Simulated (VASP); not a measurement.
# Ga2SiS (P4/mmm) in VASP: further runs, part 2 of 2

VASP 6.6.1.

## 3. Single point, PBE

This run uses another cell than the first one, of 18.25 Å³/atom.

INCAR

```
SYSTEM = Ga2SiS
ALGO = Normal ; EDIFF = 1E-6
ENCUT = 500 ; GGA = PE
GGA_COMPAT = .FALSE. ; ISIF = 2
ISMEAR = 0 ; LASPH = .TRUE.
LCHARG = .FALSE. ; LREAL = .FALSE.
LWAVE = .FALSE. ; NBANDS = 26
NELM = 120 ; PREC = Accurate
SIGMA = 0.15
```

KPOINTS

```
k-points
0
G
  4 4 3
  0 0 0
```

POSCAR

```
Ga2SiS
1.0
    3.7178849468      0.0000000000      0.0000000000
    0.0000000000      3.7178849468      0.0000000000
    0.0000000000      0.0000000000      5.2809994282
Ga Si S
2 1 1
Direct
    0.0000000000      0.0000000000      0.5000000000
    0.5000000000      0.5000000000      0.5000000000
    0.0000000000      0.0000000000      0.0000000000
    0.5000000000      0.5000000000      0.0000000000
```

Potentials or basis: VASP PAW PBE potentials, release 64 (Ga_d, Si, S).

Command:

```
> cat potpaw_PBE.64/Ga_d/POTCAR potpaw_PBE.64/Si/POTCAR potpaw_PBE.64/S/POTCAR > POTCAR
> mpirun -np 1 vasp_std > vasp.out
```

OUTCAR:

```text
SYSTEM = Ga2SiS
   EDIFF = 1E-6
   ENCUT = 500
   GGA = PE
   ISIF = 2
   ISMEAR = 0
   LASPH = .TRUE.
   LREAL = .FALSE.
   NELM = 120
   PREC = Accurate

 ion  position               nearest neighbor table
   1  0.000  0.000  0.500-   2 2.63   2 2.63   2 2.63   2 2.63   3 2.64   3 2.64
   2  0.500  0.500  0.500-   1 2.63   1 2.63   1 2.63   1 2.63   4 2.64   4 2.64
   3  0.000  0.000  0.000-   4 2.63   4 2.63   4 2.63   4 2.63   1 2.64   1 2.64
   4  0.500  0.500  0.000-   3 2.63   3 2.63   3 2.63   3 2.63   2 2.64   2 2.64

  LATTYP: Found a simple tetragonal cell.
 ALAT       =     3.7178849468
 C/A-ratio  =     1.4204311063

  Lattice vectors:

 A1 = (   3.7178849468,   0.0000000000,   0.0000000000)
 A2 = (   0.0000000000,   3.7178849468,   0.0000000000)
 A3 = (   0.0000000000,   0.0000000000,   5.2809994282)

Analysis of symmetry for initial positions (statically):
=====================================================================
 Subroutine PRICEL returns:
 Original cell was already a primitive cell.

 Routine SETGRP: Setting up the symmetry group for a
 simple tetragonal supercell.

 Subroutine GETGRP returns: Found 16 space group operations
 (whereof 16 operations were pure point group operations)
 out of a pool of 16 trial point group operations.

The static configuration has the point symmetry D_4h.

Analysis of symmetry for dynamics (positions and initial velocities):
=====================================================================
 Subroutine PRICEL returns:
 Original cell was already a primitive cell.

 Routine SETGRP: Setting up the symmetry group for a
 simple tetragonal supercell.

 Subroutine GETGRP returns: Found 16 space group operations
 (whereof 16 operations were pure point group operations)
 out of a pool of 16 trial point group operations.

The dynamic configuration has the point symmetry D_4h.

 Subroutine INISYM returns: Found 16 space group operations
 (whereof 16 operations are pure point group operations),
 and found     1 'primitive' translations

----------------------------------------------------------------------------------------

                                     Primitive cell

  volume of cell :      72.9975

  direct lattice vectors                    reciprocal lattice vectors
     3.717884947  0.000000000  0.000000000     0.268970131  0.000000000  0.000000000
     0.000000000  3.717884947  0.000000000     0.000000000  0.268970131  0.000000000
     0.000000000  0.000000000  5.280999428     0.000000000  0.000000000  0.189358097

  length of vectors
     3.717884947  3.717884947  5.280999428     0.268970131  0.268970131  0.189358097

  position of ions in fractional coordinates (direct lattice)
     0.000000000  0.000000000  0.500000000
     0.500000000  0.500000000  0.500000000
     0.000000000  0.000000000  0.000000000
     0.500000000  0.500000000  0.000000000

  ion indices of the primitive-cell ions
   primitive index   ion index
                 1           1
                 2           2
                 3           3
                 4           4

[... 28 lines left out ...]
  0.000000  0.000000  0.000000      1.000000
  0.250000  0.000000  0.000000      4.000000
  0.500000  0.000000  0.000000      2.000000
  0.250000  0.250000  0.000000      4.000000
  0.500000  0.250000  0.000000      4.000000
  0.500000  0.500000  0.000000      1.000000
  0.000000  0.000000  0.333333      2.000000
  0.250000  0.000000  0.333333      8.000000
  0.500000  0.000000  0.333333      4.000000
  0.250000  0.250000  0.333333      8.000000
  0.500000  0.250000  0.333333      8.000000
  0.500000  0.500000  0.333333      2.000000
   k-points           NKPTS =     12   k-points in BZ     NKDIM =     12   number of bands    NBANDS=     26
   number of dos      NEDOS =    301   number of ions     NIONS =      4
   total plane-waves  NPLWV =  31360
   dimension x,y,z NGX =    28 NGY =   28 NGZ =   40
   dimension x,y,z NGXF=    56 NGYF=   56 NGZF=   80
   ions per type =               2   1   1
   NGX,Y,Z   is equivalent  to a cutoff of  12.52, 12.52, 12.59 a.u.
   NGXF,Y,Z  is equivalent  to a cutoff of  25.04, 25.04, 25.18 a.u.
 SYSTEM =  Ga2SiS
   PREC   = accura    normal or accurate (medium, high low for compatibility)
   ISTART =      0    job   : 0-new  1-cont  2-samecut
   ICHARG =      2    charge: 1-file 2-atom 10-const
   ISPIN  =      1    spin polarized calculation?
   LNONCOLLINEAR =      F non collinear calculations
   LSORBIT =      F    spin-orbit coupling
   LASPH  =      T    aspherical Exc in radial PAW
   ENCUT  =  500.0 eV  36.75 Ry    6.06 a.u.   6.78  6.78  9.63*2*pi/ulx,y,z
   NELM   =    120;   NELMIN=  2; NELMDL= -5     # of ELM steps
   EDIFF  = 0.1E-05   stopping-criterion for ELM
   LREAL  =      F    real-space projection
   EDIFFG = 0.1E-04   stopping-criterion for IOM
   NSW    =      0    number of steps for IOM
   IBRION =     -1    ionic relax: 0-MD 1-quasi-New 2-CG
   NFREE  =      0    steps in history (QN), initial steepest desc. (CG)
   ISIF   =      2    stress and relaxation
   ISYM   =      2    0-nonsym 1-usesym 2-fastsym
   POTIM  = 0.5000    time-step for ionic-motion
   TEBEG  =    0.0;   TEEND  =   0.0 temperature during run
   PSTRESS=    0.0 pullay stress
   NELECT =      36.0000    total number of electrons
   NUPDOWN=      -1.0000    fix difference up-down
   EMIN   =  10.00;   EMAX   =-10.00  energy-range for DOS
   EFERMI =   0.00;   METHOD = LEGACY
   ISMEAR =     0;   SIGMA  =   0.15  broadening in eV -4-tet -1-fermi 0-gaus
   EFERMI_NEDOS =   21; number of points for ismear=-14 and -15
   IALGO  =     38    algorithm
   IMIX   =      4    mixing-type and parameters
     AMIX     =   0.40;   BMIX     =  1.00
     AMIX_MAG =   1.60;   BMIX_MAG =  1.00
  volume/ion in A,a.u.               =      18.25       123.15
  Fermi-wavevector in a.u.,A,eV,Ry     =   1.293420  2.444210 22.761676  1.672936
  Thomas-Fermi vector in A             =   2.425067
   LORBIT       =      0    0 simple, 1 ext, 2 COOP (PROOUT), +10 PAW based schemes
   GGA     = PE    functional components
   LHFCALC =     F    Hartree Fock is set to
   AEXX    =    0.0000 exact exchange contribution
   IVDW    =     0    specifies the selected vdW correction
   LEPSILON=     F    determine dielectric tensor
   LRPA    =     F    only Hartree local field effects (RPA)
 non-spin polarized calculation
 Gauss-broadening in eV      SIGMA  =   0.15
  energy-cutoff  :      500.00
  volume of cell :       73.00
 maximum number of plane-waves:      1875
 NGX is ok and might be reduce to    28
   NGX = 13   NGY = 13   NGZ = 19

 number of electron      35.9999988 magnetization

 Free energy of the ion-electron system (eV)
  ---------------------------------------------------
  ext. energy  EPLUGINS =         0.00000000
  ---------------------------------------------------
  free energy    TOTEN  =       -15.29373853 eV

  energy without entropy =      -15.27678938  energy(sigma->0) =      -15.28526395

 E-fermi :   6.5615     XC(G=0): -10.6363

 val. band max:        6.4830898537   @ k =   0.5000   0.2500   0.3333
 cond. band min:       6.6489949571   @ k =   0.5000   0.0000   0.0000
 fundamental gap:      0.1659051034
 Fermi energy:         6.5614931407

 k-point     1 :       0.0000    0.0000    0.0000
  band No.  band energies     occupation
      1      -8.9248      2.00000
      2      -8.8728      2.00000
      3      -8.7788      2.00000
      4      -8.6008      2.00000
      5      -8.6008      2.00000
      6      -8.4966      2.00000
[... 337 lines left out ...]
     25      12.9344      0.00000
     26      12.9344      0.00000

------------------------ aborting loop because EDIFF is reached ----------------------------------------

  FORCE on cell =-STRESS in cart. coord.  units (eV):
  Direction    XX          YY          ZZ          XY          YZ          ZX
  --------------------------------------------------------------------------------------
  -------------------------------------------------------------------------------------
  Total        0.0536782      0.0536782      0.0892741      0.0000000      0.0000000      0.0000000
  in kB        1.1781496      1.1781496      1.9594219      0.0000000      0.0000000      0.0000000
  external PRESSURE =       1.4385737 kB  Pullay stress =       0.0000000 kB

 VOLUME and BASIS-vectors are now :
 -----------------------------------------------------------------------------
  energy-cutoff  :      500.00
  volume of cell :       73.00
      direct lattice vectors                 reciprocal lattice vectors
     3.717884947  0.000000000  0.000000000     0.268970131  0.000000000  0.000000000
     0.000000000  3.717884947  0.000000000     0.000000000  0.268970131  0.000000000
     0.000000000  0.000000000  5.280999428     0.000000000  0.000000000  0.189358097

 POSITION                                       TOTAL-FORCE (eV/Angst)
 -----------------------------------------------------------------------------------
      0.00000      0.00000      2.64050         0.000000      0.000000      0.000000
      1.85894      1.85894      2.64050         0.000000      0.000000      0.000000
      0.00000      0.00000      0.00000         0.000000      0.000000      0.000000
      1.85894      1.85894      0.00000         0.000000      0.000000      0.000000
 -----------------------------------------------------------------------------------
    total drift:                                0.000000      0.000000      0.000000

  FREE ENERGIE OF THE ION-ELECTRON SYSTEM (eV)
  ---------------------------------------------------
  free  energy   TOTEN  =       -15.2937385320 eV

  energy  without entropy=      -15.2767893754  energy(sigma->0) =      -15.28526395
```

stdout:

```text
POSCAR found type information on POSCAR GaSiS
 POSCAR found :  3 types and       4 ions
 scaLAPACK will be used
 LDA part: xc-table for (Slater+PW92), standard interpolation
 POSCAR, INCAR and KPOINTS ok, starting setup
 FFT: planning ... GRIDC
 FFT: planning ... GRID_SOFT
 FFT: planning ... GRID
 WAVECAR not read
 entering main loop
```

Run time: 42 s. Hardware: 1 thread of Intel Xeon 8481C, shared host; peak memory 0.18 GiB.

What came out:

| Quantity | Value |
| --- | --- |
| Free energy | -15.2937 eV |
| Pressure | 0.1 GPa |
| Band gap on the k mesh | zero (bands 18 and 19 overlap by 3.41 eV) |

Stress tensor (GPa, compression positive):
```
0.12 0.00 0.00
0.00 0.12 0.00
0.00 0.00 0.20
```

Levels at points of the mesh, in eV from the Fermi level:
```csv
k point,band 16,band 17,band 18,band 19,band 20,band 21
"(0.00, 0.00, 0.00)",-4.31,-0.66,0.98,0.98,1.92,2.43
"(0.50, 0.00, 0.00)",-3.17,-3.15,-0.28,0.09,0.11,4.15
"(0.50, 0.50, 0.00)",-3.93,-2.83,-2.44,-2.44,-2.22,2.74
```

Caveat: the k points lie up to 0.42 Å⁻¹ apart, too coarse for converged energies and pressures of a metal.

The gap in the log of VASP goes by the Fermi energy; the results here count the filled bands.